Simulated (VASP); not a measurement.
# LiH in VASP: a series of runs

The runs below take LiH through single point, with HSE06, LDA.

Program: VASP 6.6.1. These are calculated values, not measurements. Logs are shortened: lines on timing, memory, paths and dates and some standing lists are left out, and cuts for length are marked.

## Step 1: The cell of the first run

The cell holds a slab with vacuum, 2 atoms: a = 3.069 Å, b = 3.069 Å, c = 24.600 Å, α = 90.00°, β = 90.00°, γ = 120.00°.

## Step 2: Single point, HSE06

POSCAR

```
LiH
1.0
    3.0687010762      0.0000000000      0.0000000000
   -1.5343505381      2.6575730886      0.0000000000
    0.0000000000      0.0000000000     24.6000000000
Li H
1 1
Direct
    0.3333333333      0.6666666667      0.3333333333
    0.6666666667      0.3333333333      0.3333333333
```

INCAR.step1

```
SYSTEM = LiH
  PREC = Accurate
  ENCUT = 520
  EDIFF = 1E-5
  ISMEAR = -1
  SIGMA = 0.02
  LREAL = .False.
  LASPH = .True.
  NELM = 80
  ALGO = Normal
  ISIF = 2
  LWAVE = .True.
  LCHARG = .False.
  LDIPOL = .True.
  IDIPOL = 3
  DIPOL = 0.5 0.5 0.333
  GGA = PE
  NBANDS = 9
```

INCAR.step2

```
SYSTEM = LiH
  PREC = Accurate
  ENCUT = 520
  EDIFF = 1E-7
  ISMEAR = -1
  SIGMA = 0.02
  LREAL = .False.
  LASPH = .True.
  NELM = 80
  ALGO = Normal
  ISIF = 2
  LWAVE = .False.
  LCHARG = .False.
  LDIPOL = .True.
  IDIPOL = 3
  DIPOL = 0.5 0.5 0.333
  GGA = PE
  LHFCALC = .True.
  HFSCREEN = 0.2079
  PRECFOCK = Normal
  ISTART = 1
  NBANDS = 9
```

KPOINTS

```
regular mesh
0
Gamma
  6 6 1
  0 0 0
```

Potentials or basis: VASP PAW PBE potentials, release 64 (Li_sv, H).

Launch:

```bash
$ cat potpaw_PBE.64/Li_sv/POTCAR potpaw_PBE.64/H/POTCAR > POTCAR
$ cp INCAR.step1 INCAR
$ mpirun -np 1 vasp_std > vasp.out
$ cp INCAR.step2 INCAR
$ mpirun -np 1 vasp_std > vasp.out
```

OUTCAR:

```text
SYSTEM = LiH
   PREC = Accurate
   ENCUT = 520
   EDIFF = 1E-7
   ISMEAR = -1
   LREAL = .False.
   LASPH = .True.
   NELM = 80
   ISIF = 2
   GGA = PE
   LHFCALC = .True.
   HFSCREEN = 0.2079
   PRECFOCK = Normal
   ISTART = 1

 ion  position               nearest neighbor table
   1  0.333  0.667  0.333-
   2  0.667  0.333  0.333-

  LATTYP: Found a hexagonal cell.
 ALAT       =     3.0687010762
 C/A-ratio  =     8.0164210815

  Lattice vectors:

 A1 = (   3.0687010762,   0.0000000000,   0.0000000000)
 A2 = (  -1.5343505381,   2.6575730886,   0.0000000000)
 A3 = (   0.0000000000,   0.0000000000,  24.6000000000)

Analysis of symmetry for initial positions (statically):
=====================================================================
 Subroutine PRICEL returns:
 Original cell was already a primitive cell.

 Routine SETGRP: Setting up the symmetry group for a
 hexagonal supercell.

 Subroutine GETGRP returns: Found 12 space group operations
 (whereof  6 operations were pure point group operations)
 out of a pool of 24 trial point group operations.

The static configuration has the point symmetry C_3v.
 The point group associated with its full space group is D_3h.

Analysis of symmetry for dynamics (positions and initial velocities):
=====================================================================
 Subroutine PRICEL returns:
 Original cell was already a primitive cell.

 Routine SETGRP: Setting up the symmetry group for a
 hexagonal supercell.

 Subroutine GETGRP returns: Found 12 space group operations
 (whereof  6 operations were pure point group operations)
 out of a pool of 24 trial point group operations.

The dynamic configuration has the point symmetry C_3v.
 The point group associated with its full space group is D_3h.

 Subroutine INISYM returns: Found 12 space group operations
 (whereof  6 operations are pure point group operations),
 and found     1 'primitive' translations

----------------------------------------------------------------------------------------

                                     Primitive cell

  volume of cell :     200.6203

  direct lattice vectors                    reciprocal lattice vectors
     3.068701076  0.000000000  0.000000000     0.325870776  0.188141580  0.000000000
    -1.534350538  2.657573089  0.000000000     0.000000000  0.376283160  0.000000000
     0.000000000  0.000000000 24.600000000     0.000000000  0.000000000  0.040650407

  length of vectors
     3.068701076  3.068701076 24.600000000     0.376283160  0.376283160  0.040650407

  position of ions in fractional coordinates (direct lattice)
     0.333333333  0.666666667  0.333333333
     0.666666667  0.333333333  0.333333333

  ion indices of the primitive-cell ions
   primitive index   ion index
                 1           1
                 2           2

----------------------------------------------------------------------------------------

 KPOINTS: regular mesh

Automatic generation of k-mesh.
 Grid dimensions read from file:
 generate k-points for:    6    6    1

 Generating k-lattice:

  Cartesian coordinates                     Fractional coordinates (reciprocal lattice)
     0.054311796  0.031356930  0.000000000     0.166666667 -0.000000000  0.000000000
     0.000000000  0.062713860  0.000000000     0.000000000  0.166666667  0.000000000
     0.000000000  0.000000000  0.040650407     0.000000000  0.000000000  1.000000000

  Length of vectors
     0.062713860  0.062713860  0.040650407

  Shift w.r.t. Gamma in fractional coordinates (k-lattice)
     0.000000000  0.000000000  0.000000000

 Subroutine IBZKPT returns following result:
 ===========================================

 Found      7 irreducible k-points:

 Following reciprocal coordinates:
            Coordinates               Weight
  0.000000  0.000000  0.000000      1.000000
  0.166667 -0.000000  0.000000      6.000000
  0.333333 -0.000000  0.000000      6.000000
  0.500000  0.000000  0.000000      3.000000
  0.166667  0.166667  0.000000      6.000000
  0.333333  0.166667  0.000000     12.000000
  0.333333  0.333333  0.000000      2.000000
   k-points           NKPTS =      7   k-points in BZ     NKDIM =     36   number of bands    NBANDS=      9
   number of dos      NEDOS =    301   number of ions     NIONS =      2
   total plane-waves  NPLWV = 110592
   dimension x,y,z NGX =    24 NGY =   24 NGZ =  192
   dimension x,y,z NGXF=    48 NGYF=   48 NGZF=  384
   ions per type =               1   1
   NGX,Y,Z   is equivalent  to a cutoff of  13.00, 13.00, 12.98 a.u.
   NGXF,Y,Z  is equivalent  to a cutoff of  26.00, 26.00, 25.95 a.u.
 SYSTEM =  LiH
   PREC   = accura    normal or accurate (medium, high low for compatibility)
   ISTART =      1    job   : 0-new  1-cont  2-samecut
   ICHARG =      0    charge: 1-file 2-atom 10-const
   ISPIN  =      1    spin polarized calculation?
   LNONCOLLINEAR =      F non collinear calculations
   LSORBIT =      F    spin-orbit coupling
   LASPH  =      T    aspherical Exc in radial PAW
   ENCUT  =  520.0 eV  38.22 Ry    6.18 a.u.   5.71  5.71 45.74*2*pi/ulx,y,z
   NELM   =     80;   NELMIN=  2; NELMDL=  0     # of ELM steps
   EDIFF  = 0.1E-06   stopping-criterion for ELM
   LREAL  =      F    real-space projection
   EDIFFG = 0.1E-05   stopping-criterion for IOM
   NSW    =      0    number of steps for IOM
   IBRION =     -1    ionic relax: 0-MD 1-quasi-New 2-CG
   NFREE  =      0    steps in history (QN), initial steepest desc. (CG)
   ISIF   =      2    stress and relaxation
   ISYM   =      3    0-nonsym 1-usesym 2-fastsym
   POTIM  = 0.5000    time-step for ionic-motion
   TEBEG  =    0.0;   TEEND  =   0.0 temperature during run
   PSTRESS=    0.0 pullay stress
   NELECT =       4.0000    total number of electrons
   NUPDOWN=      -1.0000    fix difference up-down
   EMIN   =  10.00;   EMAX   =-10.00  energy-range for DOS
   EFERMI =   0.00;   METHOD = LEGACY
   ISMEAR =    -1;   SIGMA  =   0.02  broadening in eV -4-tet -1-fermi 0-gaus
   EFERMI_NEDOS =   21; number of points for ismear=-14 and -15
   IALGO  =     38    algorithm
   IMIX   =      1    mixing-type and parameters
     AMIX     =   0.40;   BMIX     =  1.00
     AMIX_MAG =   1.60;   BMIX_MAG =  1.00
  volume/ion in A,a.u.               =     100.31       676.93
  Fermi-wavevector in a.u.,A,eV,Ry     =   0.443918  0.838884  2.681213  0.197064
  Thomas-Fermi vector in A             =   1.420710
   LORBIT       =      0    0 simple, 1 ext, 2 COOP (PROOUT), +10 PAW based schemes
   GGA     = PE    functional components
   LHFCALC =     T    Hartree Fock is set to
   PRECFOCK=normal    Normal, Fast or Accurate (Low or Medium for compatibility)
   ENCUT4O =  -1.0   cutoff for four orbital integrals eV
   NKREDX  =     1    reduce k-point grid by
   NKREDY  =     1    reduce k-point grid by
   NKREDZ  =     1    reduce k-point grid by
   AEXX    =    0.2500 exact exchange contribution
   HFSCREEN=    0.2079 screening length (either q_TF or 0.3 A-1)
   HFSCREENC=   0.2079 screening length for correlation (either q_TF or 0.3 A-1)
   ENCUTFOCK=  -1.0 apply spherical cutoff to Coloumb kernel
   IVDW    =     0    specifies the selected vdW correction
   LEPSILON=     F    determine dielectric tensor
   LRPA    =     F    only Hartree local field effects (RPA)
 non-spin polarized calculation
  energy-cutoff  :      520.00
  volume of cell :      200.62
 maximum number of plane-waves:      5426
 NGX is ok and might be reduce to    24

 number of electron       3.9999993 magnetization

 dipolmoment           0.000000      0.000000     -0.000011 electrons x Angstroem

 Free energy of the ion-electron system (eV)
  ---------------------------------------------------
  ext. energy  EPLUGINS =         0.00000000
  ---------------------------------------------------
  free energy    TOTEN  =        -6.43817412 eV

  energy without entropy =       -6.43817412  energy(sigma->0) =       -6.43817412

 E-fermi :  -5.1774     XC(G=0):  -1.1171

 val. band max:       -5.7541626572   @ k =   0.3333   0.3333   0.0000
 cond. band min:      -1.2752833174   @ k =   0.0000   0.0000   0.0000
 fundamental gap:      4.4788793398
 Fermi energy:        -5.1773569817

 k-point     1 :       0.0000    0.0000    0.0000
  band No.  band energies     occupation
      1     -52.0012      2.00000
      2      -7.8576      2.00000
      3      -1.2753      0.00000
      4       0.1243      0.00000
      5       0.4315      0.00000
      6       0.5724      0.00000
      7       1.4993      0.00000
      8       1.5709      0.00000
      9       3.1069      0.00000

 k-point     2 :       0.1667   -0.0000    0.0000
  band No.  band energies     occupation
      1     -51.9970      2.00000
      2      -7.5315      2.00000
      3      -0.6782      0.00000
      4       0.6952      0.00000
      5       1.0000      0.00000
      6       1.1641      0.00000
      7       2.0580      0.00000
      8       2.1623      0.00000
      9       3.6246      0.00000

 k-point     3 :       0.3333   -0.0000    0.0000
  band No.  band energies     occupation
      1     -51.9886      2.00000
      2      -6.7066      2.00000
      3       1.1062      0.00000
      4       2.0953      0.00000
      5       2.6465      0.00000
      6       2.9384      0.00000
      7       3.3604      0.00000
      8       3.9337      0.00000
      9       4.2379      0.00000

 k-point     4 :       0.5000    0.0000    0.0000
  band No.  band energies     occupation
      1     -51.9844      2.00000
      2      -6.1450      2.00000
      3       1.5528      0.00000
      4       3.7710      0.00000
      5       4.3906      0.00000
      6       5.3391      0.00000
      7       5.5280      0.00000
      8       5.6788      0.00000
      9       5.8728      0.00000

 k-point     5 :       0.1667    0.1667    0.0000
  band No.  band energies     occupation
      1     -51.9907      2.00000
      2      -6.9389      2.00000
      3       0.5130      0.00000
      4       1.7706      0.00000
      5       2.1158      0.00000
      6       2.3472      0.00000
      7       3.0871      0.00000
      8       3.3441      0.00000
      9       4.2375      0.00000

 k-point     6 :       0.3333    0.1667    0.0000
  band No.  band energies     occupation
      1     -51.9845      2.00000
      2      -6.1295      2.00000
      3       1.7420      0.00000
      4       2.8726      0.00000
      5       4.2703      0.00000
      6       4.5537      0.00000
      7       4.7092      0.00000
      8       5.4765      0.00000
      9       5.6789      0.00000

 k-point     7 :       0.3333    0.3333    0.0000
  band No.  band energies     occupation
      1     -51.9824      2.00000
      2      -5.7542      2.00000
      3       1.1945      0.00000
      4       4.7995      0.00000
      5       5.3096      0.00000
      6       5.8779      0.00000
      7       6.3958      0.00000
      8       7.1351      0.00000
      9       7.2773      0.00000

------------------------ aborting loop because EDIFF is reached ----------------------------------------

 vacuum level on the upper side and lower side of the slab       (xc-potential included)        -0.222        -0.220

  FORCE on cell =-STRESS in cart. coord.  units (eV):
  Direction    XX          YY          ZZ          XY          YZ          ZX
  --------------------------------------------------------------------------------------
  -------------------------------------------------------------------------------------
  Total       -0.0036773     -0.0036773     -0.0204820      0.0000000      0.0000000      0.0000000
  in kB       -0.0293673     -0.0293673     -0.1635714      0.0000000      0.0000000      0.0000000
  external PRESSURE =      -0.0741020 kB  Pullay stress =       0.0000000 kB

 VOLUME and BASIS-vectors are now :
 -----------------------------------------------------------------------------
  energy-cutoff  :      520.00
  volume of cell :      200.62
      direct lattice vectors                 reciprocal lattice vectors
     3.068701076  0.000000000  0.000000000     0.325870776  0.188141580  0.000000000
    -1.534350538  2.657573089  0.000000000     0.000000000  0.376283160  0.000000000
     0.000000000  0.000000000 24.600000000     0.000000000  0.000000000  0.040650407

 POSITION                                       TOTAL-FORCE (eV/Angst)
 -----------------------------------------------------------------------------------
     -0.00000      1.77172      8.20000         0.000000     -0.000000      0.000000
      1.53435      0.88586      8.20000        -0.000000      0.000000     -0.000000
 -----------------------------------------------------------------------------------
    total drift:                                0.000000      0.000000     -0.000000

  FREE ENERGIE OF THE ION-ELECTRON SYSTEM (eV)
  ---------------------------------------------------
  free  energy   TOTEN  =        -6.4381741219 eV

  energy  without entropy=       -6.4381741219  energy(sigma->0) =       -6.43817412

 vacuum level on the upper side and lower side of the slab         0.133         0.136
```

Run time: 5 min. Hardware: 1 thread of Intel Xeon 6975P-C (Granite Rapids), shared host; peak memory 0.4 GiB.

What came out:

- Free energy: -6.4382 eV
- Band gap on the k mesh: 4.48 eV (least direct gap 6.58 eV)

Caveat: the cutoff is under 1.25 times the usual one of these potentials, so pressure, stress and relaxed cells hold a basis-set (Pulay) error; the PAW data sets were made with another functional, which shifts forces and pressure a little.

## Step 3: Single point, LDA

This run uses another cell than the first one.

INCAR

```
SYSTEM = LiH
PREC = Accurate ; ENCUT = 520
EDIFF = 1E-6 ; ISMEAR = 0
SIGMA = 0.01 ; LREAL = .False.
LASPH = .True. ; NELM = 60
ALGO = Normal ; ISIF = 2
LWAVE = .False. ; LCHARG = .True.
LDIPOL = .True. ; IDIPOL = 3
DIPOL = 0.5 0.5 0.333 ; GGA = CA
LELF = .True. ; LVHAR = .True.
LVACPOTAV = .True. ; NBANDS = 9
```

KPOINTS

```
Automatic mesh
0
Gamma
  12 12 1
  0 0 0
```

POSCAR

```
LiH
1.0
    3.0875815400      0.0000000000      0.0000000000
   -1.5437907700      2.6739240499      0.0000000000
    0.0000000000      0.0000000000     24.6000000000
Li H
1 1
Direct
    0.3333333333      0.6666666667      0.3333333333
    0.6666666667      0.3333333333      0.3333333333
```

Potentials or basis: VASP PAW LDA potentials, release 64 (Li_sv, H).

Launch:

```bash
$ cat potpaw_LDA.64/Li_sv/POTCAR potpaw_LDA.64/H/POTCAR > POTCAR
$ mpirun -np 1 vasp_std > vasp.out
```

It took 50 s on 1 thread of Intel Xeon 8481C, shared host; peak memory 0.25 GiB.

It converged, with:

- Free energy: -5.9742 eV
- Band gap on the k mesh: 3.31 eV (least direct gap 5.24 eV)
- Ionisation potential of the upper face: 5.47 eV

Levels at points of the mesh, in eV from the valence-band top:
| k point | band 1 | band 2 | band 3 | band 4 | band 5 | band 6 |
| --- | --- | --- | --- | --- | --- | --- |
| (0.00, 0.00, 0.00) | -42.61 | -1.93 | 3.31 | 5.20 | 5.62 | 5.73 |
| (0.50, 0.00, 0.00) | -42.60 | -0.38 | 5.86 | 8.11 | 8.95 | 10.23 |

Caveat: the cutoff is under 1.25 times the usual one of these potentials, so pressure, stress and relaxed cells hold a basis-set (Pulay) error.
